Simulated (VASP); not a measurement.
The system is Na2Ag.

```
Na Ag
1.0
     4.82018    0.00000    0.00000
    -2.41009    4.17440    0.00000
     0.00000    0.00000    3.06415
Na Ag
2 1
Direct
  0.33333 0.66667 0.50000
  0.66667 0.33333 0.50000
  0.00000 0.00000 0.00000
```

| Quantity | Value |
| --- | --- |
| Program | VASP 6.6.1 |
| Task | relaxation of cell and atoms |
| Functional | PBE |
| Potentials or basis | VASP PAW PBE potentials, release 64 (Na_pv, Ag) |
| Cutoff | 600 eV |
| k mesh | 6 × 6 × 6 |
| Occupations | gaussian, width 0.1 eV |
| Spin | no spin polarisation |

At the start: pressure 4.9 GPa; volume 20.55 Å³/atom.

Question: How do energy, volume and symmetry change on relaxing?

Answer: Over 7 steps the energy falls by 56.9 meV/atom and the volume is 24.59 Å³/atom (+19.6 %); space group P6/mmm (No. 191, to 0.1 Å) before and after.

The path:
| step | energy change (eV) | largest force (eV/Å) | pressure (GPa) | volume (Å³) |
| --- | --- | --- | --- | --- |
| 1 | 0.0000 | 0.0000 | 4.91 | 61.65 |
| 2 | -0.1257 | 0.0000 | 1.99 | 67.44 |
| 3 | -0.1634 | 0.0000 | 0.30 | 72.52 |
| 4 | -0.1650 | 0.0000 | -0.04 | 73.82 |
| 5 | -0.1651 | 0.0000 | -0.11 | 74.08 |
| 6 | -0.1673 | 0.0000 | -0.08 | 74.01 |
| 7 | -0.1708 | 0.0000 | -0.03 | 73.76 |

Final structure:
```xyz
3
Lattice="5.2185 0.0000 0.0000 -2.6093 4.5194 0.0000 0.0000 0.0000 3.1275" Properties=species:S:1:pos:R:3 pbc="T T T"
Na    0.0000    3.0129    1.5637
Na    2.6093    1.5065    1.5637
Ag    0.0000    0.0000    0.0000
```

Caveat: the volume moved by over 15 % at a fixed basis, so the end points are rough.

Cost: the PBE cell relaxation behind this (3 atoms in its input) took 53 s on one MPI rank of Intel Xeon 6975P-C (Granite Rapids). Launch command: `mpirun -np 1 vasp_std > vasp.out`. The host was shared, so the time is rough.
